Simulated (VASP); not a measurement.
Crystal: CoSn.

```xyz
6
Lattice="5.2460 0.0000 0.0000 -2.6230 4.5432 0.0000 0.0000 0.0000 4.1876" Properties=species:S:1:pos:R:3 pbc="T T T"
Co   -1.3115    2.2716    0.0000
Co    1.3115    2.2716    0.0000
Co    2.6230    0.0000    0.0000
Sn    2.6230    1.5144    2.0938
Sn    0.0000    3.0288    2.0938
Sn    0.0000    0.0000    0.0000
```

| Item | Value |
| --- | --- |
| Program | VASP 6.6.1 |
| Task | relaxation of cell and atoms |
| Functional | PBE |
| Potentials or basis | VASP PAW PBE potentials, release 64 (Co, Sn_d) |
| Cutoff | 600 eV |
| k mesh | 9 × 9 × 8 |
| Occupations | gaussian, width 0.1 eV |
| Spin | no spin polarisation |

At the start: pressure 3.9 GPa; volume 16.63 Å³/atom.

Task: Where does the relaxation end?

Result: Over 13 steps the energy falls by 5.7 meV/atom and the volume is 17.11 Å³/atom (+2.9 %); space group P6/mmm (No. 191, to 0.1 Å) before and after.

The path:
| step | energy change (eV) | largest force (eV/Å) | pressure (GPa) | volume (Å³) |
| --- | --- | --- | --- | --- |
| 1 | 0.0000 | 0.0000 | 3.91 | 99.81 |
| 2 | 0.0006 | 0.0000 | -3.67 | 105.78 |
| 3 | -0.0343 | 0.0000 | -0.07 | 102.74 |
| 4 | -0.0343 | 0.0000 | 0.04 | 102.68 |
| 5 | -0.0343 | 0.0000 | 0.00 | 102.68 |
| 6 | -0.0343 | 0.0000 | 0.03 | 102.69 |
| 7 | -0.0343 | 0.0000 | -0.11 | 102.69 |
| 8 | -0.0343 | 0.0000 | 0.08 | 102.69 |
| 9 | -0.0343 | 0.0000 | -0.03 | 102.69 |
| 10 | -0.0343 | 0.0000 | 0.02 | 102.69 |
| 11 | -0.0343 | 0.0000 | 0.01 | 102.69 |
| 12 | -0.0343 | 0.0000 | -0.03 | 102.69 |
| 13 | -0.0343 | 0.0000 | 0.01 | 102.69 |

Final structure:
```
CELL_PARAMETERS angstrom
5.29542 0.00000 0.00000
-2.64771 4.58597 0.00000
0.00000 0.00000 4.22848
ATOMIC_POSITIONS crystal
Co 0.00000 0.50000 0.00000
Co 0.50000 0.50000 0.00000
Co 0.50000 0.00000 0.00000
Sn 0.66667 0.33333 0.50000
Sn 0.33333 0.66667 0.50000
Sn 0.00000 0.00000 0.00000
```

Caveat: the run has no spin polarisation.

The PBE cell relaxation behind this (6 atoms in its input) took 46 min of wall time on one MPI rank of Intel Xeon 8259CL. Launch command: `mpirun -np 1 vasp_std > vasp.out`. The host was shared with other jobs, which can slow a run.
